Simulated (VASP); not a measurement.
# Mg5Zn3O8 (P1) in VASP: notebook

Runs on Mg5Zn3O8. Level: PBEsol. Tasks: single point.

Program: VASP 6.6.1. These are calculated values, not measurements. Logs are shortened: lines on timing, memory, paths and dates and some standing lists are left out, and cuts for length are marked.

**1. The cell of the first run**

The typed cell holds 192 atoms: a = 13.098 Å, b = 17.015 Å, c = 10.194 Å, α = 90.00°, β = 90.00°, γ = 90.00°.

**2. Single point, PBEsol**

INCAR reads:

```
SYSTEM = Mg5Zn3O8
PREC = Accurate
ENCUT = 520
EDIFF = 1E-6
ISMEAR = -1
SIGMA = 0.05
LREAL = Auto
LASPH = .True.
NELM = 100
ALGO = Normal
ISIF = 2
LWAVE = .False.
LCHARG = .True.
GGA = PS
LELF = .True.
LVHAR = .True.
NBANDS = 666
LUSENCCL = .False.
```

KPOINTS reads:

```
Automatic mesh
0
Gamma
  1 1 1
  0.5 0.5 0.5
```

POSCAR reads:

```
Mg5Zn3O8
1.0
   13.0982940000      0.0000000000      0.0000000000
    0.0000000000     17.0151830000      0.0000000000
    0.0000000000      0.0000000000     10.1938150000
Mg Zn O
60 36 96
Direct
    0.1256090000      0.0559230000      0.2469710000
    0.1238270000      0.0538760000      0.7463100000
    0.9985630000      0.2196450000      0.2454280000
    0.9967160000      0.2235750000      0.7450060000
    0.3734000000      0.0551990000      0.2441630000
    0.3742530000      0.0548240000      0.7467740000
[... 184 lines left out ...]
    0.7478570000      0.8872700000      0.4450050000
    0.7481650000      0.8892250000      0.9402690000
```

Potentials or basis: VASP PAW PBE potentials, release 64 (Mg, Zn, O).

Started as:

```console
$ cat potpaw_PBE.64/Mg/POTCAR potpaw_PBE.64/Zn/POTCAR potpaw_PBE.64/O/POTCAR > POTCAR
$ mpirun -np 1 vasp_std > vasp.out
```

OUTCAR:

```text
SYSTEM = Mg5Zn3O8
   PREC = Accurate
   ENCUT = 520
   EDIFF = 1E-6
   ISMEAR = -1
   LREAL = Auto
   LASPH = .True.
   NELM = 100
   ISIF = 2
   GGA = PS

 ion  position               nearest neighbor table
   1  0.126  0.056  0.247-  99 1.96 145 1.97 125 1.99  97 2.01  78 3.15  77 3.17  52 3.17  33 3.18
                            34 3.18  53 3.19   7 3.23   3 3.24   5 3.25  63 3.25  21 3.27  27 3.29
   2  0.124  0.054  0.746- 126 1.97  98 1.99 100 1.99 146 2.00  52 3.15  33 3.16  34 3.17  53 3.18
                            78 3.18  77 3.21  22 3.22  64 3.22   6 3.28  28 3.29   8 3.31   4 3.33
   3  0.999  0.220  0.245-  97 1.90 127 1.93 147 1.97 101 2.05  77 3.10  86 3.15  33 3.16  79 3.19
                            54 3.20  35 3.20  21 3.20   1 3.24  23 3.25   7 3.30   9 3.33  69 3.33
   4  0.997  0.224  0.745- 128 1.91  98 1.99 102 2.00 148 2.01  54 3.15  33 3.16  35 3.17  86 3.18
                            79 3.19  77 3.21  70 3.21  65 3.23  10 3.28  22 3.28   8 3.30   2 3.33
   5  0.373  0.055  0.244- 135 1.94  99 1.94 105 2.00 149 2.03  92 3.16  34 3.17  80 3.19  56 3.19
                            78 3.19  38 3.21   7 3.23  27 3.24   1 3.25  73 3.28  15 3.29  13 3.29
   6  0.374  0.055  0.747- 100 1.94 136 1.97 150 1.98 106 2.02  80 3.13  92 3.15  56 3.16  34 3.16
                            78 3.19  38 3.20  31 3.26  28 3.27   2 3.28  14 3.29  16 3.29   8 3.30
   7  0.250  0.220  0.245-  99 1.94 101 1.97 107 2.03 151 2.05  34 3.15  78 3.16  81 3.16  79 3.18
                            39 3.21  35 3.21   5 3.23   1 3.23   9 3.29  15 3.30   3 3.30  17 3.33
   8  0.249  0.223  0.748- 102 1.93 108 1.96 152 1.97 100 2.02  79 3.14  34 3.15  81 3.16  35 3.18
                            39 3.18  78 3.20  16 3.25  10 3.26  18 3.27   4 3.30   6 3.30   2 3.31
   9  0.128  0.388  0.248- 153 1.96 109 1.97 101 1.99 103 2.01  40 3.13  35 3.15  82 3.16  36 3.17
[... 83 lines left out ...]
  51  0.250  0.777  0.996- 166 1.95 178 1.96 123 2.00 180 2.01  28 3.14  27 3.15  62 3.15  25 3.17
                            26 3.18  20 3.21  84 3.22  49 3.26  91 3.27  53 3.27  92 3.28  42 3.29
  52  0.124  0.945  0.497- 145 1.95 126 1.98 167 1.99 179 1.99  63 3.13   2 3.15  64 3.16   1 3.17
                            28 3.22  27 3.24  33 3.26  78 3.26  96 3.27  41 3.28  56 3.28  50 3.29
  53  0.125  0.943  0.997- 180 1.98 168 2.00 146 2.00 125 2.00  27 3.14  64 3.16  28 3.16   2 3.18
                            63 3.19   1 3.19  42 3.24  92 3.27  51 3.27  60 3.28  34 3.30  77 3.32
  54  0.873  0.278  0.496- 171 1.95 181 1.95 128 1.99 147 2.01   4 3.15  23 3.16  65 3.17  70 3.17
                            69 3.17   3 3.20  55 3.23  45 3.25  43 3.25  35 3.29  36 3.29  33 3.29
  55  0.751  0.443  0.494- 181 1.92 183 1.99 173 2.01 130 2.02  69 3.11  66 3.17  29 3.20  67 3.20
                            70 3.20  54 3.23  71 3.23  45 3.24  36 3.26  46 3.27  57 3.28  88 3.31
  56  0.375  0.945  0.497- 149 1.96 179 1.98 187 1.98 136 1.98  31 3.14  73 3.15   6 3.16  28 3.19
                             5 3.19  27 3.20  90 3.26  38 3.27  94 3.28  78 3.28  52 3.28  50 3.32
  57  0.875  0.611  0.499- 189 1.95 138 1.97 183 1.98 155 1.98  12 3.12  75 3.15  71 3.17  74 3.19
                            11 3.20  29 3.23  83 3.26  36 3.26  41 3.28  55 3.28  58 3.29  88 3.30
  58  0.754  0.780  0.501- 191 1.91 140 1.96 189 1.97 185 2.06  75 3.08  76 3.15  72 3.15  32 3.15
                            74 3.20  96 3.21  41 3.23  30 3.24  94 3.25  57 3.29  88 3.35
  59  0.748  0.779  0.995- 192 1.95 186 1.96 139 2.01 190 2.04  76 3.10  72 3.15  30 3.18  74 3.19
                            75 3.21  32 3.22  91 3.25  60 3.27  95 3.27  89 3.29  42 3.29  93 3.31
  60  0.874  0.945  0.999- 170 1.96 143 1.97 168 1.98 192 1.99  76 3.17  63 3.17  21 3.17  22 3.17
                            32 3.19  64 3.19  44 3.26  59 3.27  42 3.27  53 3.28  77 3.29  95 3.30
  61  0.251  0.556  0.745- 122 1.95 110 1.98 112 1.98 164 2.01  48 3.17  40 3.18  49 3.18  26 3.23
                            24 3.27  10 3.28  18 3.29  12 3.29
  62  0.125  0.722  0.748- 112 1.97 124 1.98 166 1.99 114 2.00  51 3.15  50 3.16  42 3.16  41 3.19
                            28 3.26  12 3.27  26 3.28
  63  0.999  0.892  0.251- 143 1.94 167 1.96 125 1.97 113 2.01  52 3.13  41 3.17  60 3.17  53 3.19
                            21 3.23  42 3.24   1 3.25  32 3.25  20 3.30  27 3.32
  64  0.000  0.890  0.746- 126 1.91 168 1.96 144 1.96 114 2.03  52 3.16  53 3.16  42 3.18  41 3.19
                            60 3.19  22 3.21   2 3.22  28 3.29
  65  0.750  0.223  0.747- 118 1.95 172 1.96 116 1.98 128 2.00  54 3.17  45 3.17  44 3.19  43 3.19
                             4 3.23  14 3.26  16 3.31  22 3.33
  66  0.621  0.389  0.248- 173 1.92 117 1.93 119 1.95 129 1.98  46 3.11  45 3.16  55 3.17  47 3.19
                            17 3.24  15 3.25  23 3.27  29 3.28
  67  0.625  0.387  0.746- 118 1.95 120 1.97 130 1.98 174 2.01  45 3.12  46 3.18  47 3.18  55 3.20
                            16 3.24  18 3.25  24 3.26
  68  0.500  0.558  0.250- 121 1.96 131 1.96 175 1.97 119 2.03  48 3.13  46 3.16  49 3.18  47 3.23
                            29 3.24  25 3.25  19 3.26  30 3.28  17 3.29
  69  0.873  0.390  0.247- 129 1.93 181 2.00 103 2.00 127 2.02  55 3.11  36 3.17  54 3.17  37 3.21
                            23 3.24  29 3.27  11 3.27   3 3.33   9 3.34
  70  0.875  0.388  0.748- 128 1.94 104 1.95 182 1.96 130 1.98  37 3.15  54 3.17  55 3.20  36 3.20
                             4 3.21  10 3.27  12 3.30
  71  0.749  0.557  0.748- 132 1.94 138 1.97 184 1.98 130 2.00  57 3.17  55 3.23  24 3.26  12 3.28

  72  0.627  0.723  0.745- 140 1.96 132 1.98 186 2.00 134 2.00  58 3.15  59 3.15  31 3.28  26 3.29
                            24 3.34
  73  0.497  0.888  0.249- 133 1.95 187 1.96 135 1.99 141 2.05  56 3.15  27 3.21  30 3.23  25 3.23
                             5 3.28  32 3.32  13 3.32
  74  0.874  0.721  0.246- 137 1.92 139 1.96 113 2.00 189 2.01  41 3.19  42 3.19  57 3.19  59 3.19
                            58 3.20  20 3.25  29 3.27  30 3.27  32 3.28  11 3.29
  75  0.875  0.725  0.742- 114 1.91 140 1.92 138 2.00 190 2.01  58 3.08  41 3.14  57 3.15  42 3.19
                            59 3.21  12 3.30
  76  0.748  0.888  0.751- 192 1.93 142 1.96 140 1.97 144 2.03  59 3.10  58 3.15  60 3.17  31 3.27
[... 263 lines left out ...]
   ions per type =              60  36  96
   NGX,Y,Z   is equivalent  to a cutoff of  12.44, 12.51, 13.05 a.u.
   NGXF,Y,Z  is equivalent  to a cutoff of  24.88, 25.01, 26.09 a.u.
 SYSTEM =  Mg5Zn3O8
   PREC   = accura    normal or accurate (medium, high low for compatibility)
   ISTART =      0    job   : 0-new  1-cont  2-samecut
   ICHARG =      2    charge: 1-file 2-atom 10-const
   ISPIN  =      1    spin polarized calculation?
   LNONCOLLINEAR =      F non collinear calculations
   LSORBIT =      F    spin-orbit coupling
   LASPH  =      T    aspherical Exc in radial PAW
   ENCUT  =  520.0 eV  38.22 Ry    6.18 a.u.  24.35 31.64 18.95*2*pi/ulx,y,z
   NELM   =    100;   NELMIN=  2; NELMDL= -5     # of ELM steps
   EDIFF  = 0.1E-05   stopping-criterion for ELM
   LREAL  =      T    real-space projection
   EDIFFG = 0.1E-04   stopping-criterion for IOM
   NSW    =      0    number of steps for IOM
   IBRION =     -1    ionic relax: 0-MD 1-quasi-New 2-CG
   NFREE  =      0    steps in history (QN), initial steepest desc. (CG)
   ISIF   =      2    stress and relaxation
   ISYM   =      2    0-nonsym 1-usesym 2-fastsym
   POTIM  = 0.5000    time-step for ionic-motion
   TEBEG  =    0.0;   TEEND  =   0.0 temperature during run
   PSTRESS=    0.0 pullay stress
   NELECT =    1128.0000    total number of electrons
   NUPDOWN=      -1.0000    fix difference up-down
   EMIN   =  10.00;   EMAX   =-10.00  energy-range for DOS
   EFERMI =   0.00;   METHOD = LEGACY
   ISMEAR =    -1;   SIGMA  =   0.05  broadening in eV -4-tet -1-fermi 0-gaus
   EFERMI_NEDOS =   21; number of points for ismear=-14 and -15
   IALGO  =     38    algorithm
   IMIX   =      4    mixing-type and parameters
     AMIX     =   0.40;   BMIX     =  1.00
     AMIX_MAG =   1.60;   BMIX_MAG =  1.00
  volume/ion in A,a.u.               =      11.83        79.85
  Fermi-wavevector in a.u.,A,eV,Ry     =   1.296329  2.449706 22.864159  1.680468
  Thomas-Fermi vector in A             =   2.427792
   LORBIT       =      0    0 simple, 1 ext, 2 COOP (PROOUT), +10 PAW based schemes
   GGA     = PS    functional components
   LHFCALC =     F    Hartree Fock is set to
   AEXX    =    0.0000 exact exchange contribution
   IVDW    =     0    specifies the selected vdW correction
   LEPSILON=     F    determine dielectric tensor
   LRPA    =     F    only Hartree local field effects (RPA)
 non-spin polarized calculation
  energy-cutoff  :      520.00
  volume of cell :     2271.89
 maximum number of plane-waves:     61160
 NGX is ok and might be reduce to    96

 number of electron    1128.0000013 magnetization

 Free energy of the ion-electron system (eV)
  ---------------------------------------------------
  ext. energy  EPLUGINS =         0.00000000
  ---------------------------------------------------
  free energy    TOTEN  =     -1085.44211709 eV

  energy without entropy =    -1085.44211709  energy(sigma->0) =    -1085.44211709

 E-fermi :   2.4217     XC(G=0): -10.4300

 val. band max:        1.1848551488   @ k =   0.5000   0.5000   0.5000
 cond. band min:       4.6643060681   @ k =   0.5000   0.5000   0.5000
 fundamental gap:      3.4794509193
 Fermi energy:         2.4217436746

 k-point     1 :       0.5000    0.5000    0.5000
  band No.  band energies     occupation
      1     -15.9106      2.00000
      2     -15.8653      2.00000
      3     -15.8268      2.00000
      4     -15.7920      2.00000
      5     -15.7643      2.00000
      6     -15.7423      2.00000
[... 568 lines left out ...]
    575       6.1195      0.00000
    576       6.1866      0.00000
 [bands above 576 left out]

------------------------ aborting loop because EDIFF is reached ----------------------------------------

  FORCE on cell =-STRESS in cart. coord.  units (eV):
  Direction    XX          YY          ZZ          XY          YZ          ZX
  --------------------------------------------------------------------------------------
  -------------------------------------------------------------------------------------
  Total        1.8785163      7.4202444     10.6927579     -1.3700585     -0.6740697      1.7211884
  in kB        1.3247607      5.2328789      7.5407095     -0.9661879     -0.4753651      1.2138105
  external PRESSURE =       4.6994497 kB  Pullay stress =       0.0000000 kB

 VOLUME and BASIS-vectors are now :
 -----------------------------------------------------------------------------
  energy-cutoff  :      520.00
  volume of cell :     2271.89
      direct lattice vectors                 reciprocal lattice vectors
    13.098294000  0.000000000  0.000000000     0.076345820  0.000000000  0.000000000
     0.000000000 17.015183000  0.000000000     0.000000000  0.058771040  0.000000000
     0.000000000  0.000000000 10.193815000     0.000000000  0.000000000  0.098098700

 POSITION                                       TOTAL-FORCE (eV/Angst)
 -----------------------------------------------------------------------------------
      1.64526      0.95154      2.51758        -0.234520     -0.169472     -0.199203
      1.62192      0.91671      7.60775        -0.116000      0.339830     -0.039373
     13.07947      3.73730      2.50185         0.635156      0.914799     -0.103342
     13.05528      3.80417      7.59445         0.658650     -0.381850      0.395197
      4.89090      0.93922      2.48895         0.460884      0.251462      0.277597
      4.90208      0.93284      7.61248         0.507771      0.120458     -0.293640
[... 184 lines left out ...]
      9.79565     15.09706      4.53630         0.374849      0.324409     -0.409580
      9.79969     15.13033      9.58493         0.233804      0.158096      0.568953
 -----------------------------------------------------------------------------------
    total drift:                               -0.003843     -0.004243      0.021670

  FREE ENERGIE OF THE ION-ELECTRON SYSTEM (eV)
  ---------------------------------------------------
  free  energy   TOTEN  =     -1085.4421170928 eV

  energy  without entropy=    -1085.4421170927  energy(sigma->0) =    -1085.44211709
```

Run time: 6.8 min. Hardware: 1 × NVIDIA H100 80GB with 1 thread of Intel Xeon Platinum 8481C at 2.70GHz (Sapphire Rapids), shared host; peak memory 2.8 GiB.

Results:

| Item | Value |
| --- | --- |
| Free energy | -1085.4421 eV |
| Pressure | 0.5 GPa |
| Largest force | 1.118 eV/Å |
| Band gap on the k mesh | 3.48 eV |

Stress tensor (GPa, compression positive):
```
 0.13 -0.10  0.12
-0.10  0.52 -0.05
 0.12 -0.05  0.75
```

Caveat: the k points lie up to 0.62 Å⁻¹ apart; the PAW data sets were made with another functional, which shifts forces and pressure a little; a shifted mesh leaves out Γ, where band edges can lie.

**3. Single point, PBEsol**

INCAR reads:

```
SYSTEM = Mg5Zn3O8
  ALGO = Normal
  EDIFF = 1E-6
  ENCUT = 520
  GGA = PS
  ISIF = 2
  ISMEAR = -1
  LASPH = .TRUE.
  LCHARG = .FALSE.
  LREAL = Auto
  LUSENCCL = .FALSE.
  LWAVE = .FALSE.
  NBANDS = 666
  NELM = 100
  PREC = Accurate
  SIGMA = 0.05
```

KPOINTS is that of step 2.

POSCAR reads:

```
Mg5Zn3O8
1.0
   13.0446038684      0.0000000000      0.0000000000
    0.0000000000     16.9731479410      0.0000000000
    0.0000000000      0.0000000000     10.2720860468
Mg Zn O
60 36 96
Direct
    0.1254950000      0.0554580000      0.2475240000
    0.1229890000      0.0561540000      0.7470200000
    0.9999370000      0.2227330000      0.2452730000
    0.9996990000      0.2231800000      0.7490950000
    0.3740750000      0.0554580000      0.2466250000
    0.3762010000      0.0545630000      0.7467610000
[... 184 lines left out ...]
    0.7501850000      0.8889940000      0.4383200000
    0.7494790000      0.8885020000      0.9425760000
```

Potentials or basis: VASP PAW PBE potentials, release 64 (Mg, Zn, O).

Started as:

```console
$ cat potpaw_PBE.64/Mg/POTCAR potpaw_PBE.64/Zn/POTCAR potpaw_PBE.64/O/POTCAR > POTCAR
$ mpirun -np 1 vasp_std > vasp.out
```

Wall time 6.1 min (1 × NVIDIA H100 80GB with 1 thread of Intel Xeon Platinum 8481C at 2.70GHz (Sapphire Rapids), shared host); peak memory 2.8 GiB.

The run converged. Its results:

```
Free energy            : -1087.1965 eV
Pressure               : 0.1 GPa
Largest force          : 0.079 eV/Å
Band gap on the k mesh : 3.46 eV
```

Levels at points of the mesh, in eV from the valence-band top:
```tsv
k point	band 562	band 563	band 564	band 565	band 566	band 567
(0.50, 0.50, 0.50)	-0.08	-0.06	0.00	3.46	3.59	3.67
```

Caveat: the k points lie up to 0.61 Å⁻¹ apart; the PAW data sets were made with another functional, which shifts forces and pressure a little; a shifted mesh leaves out Γ, where band edges can lie.
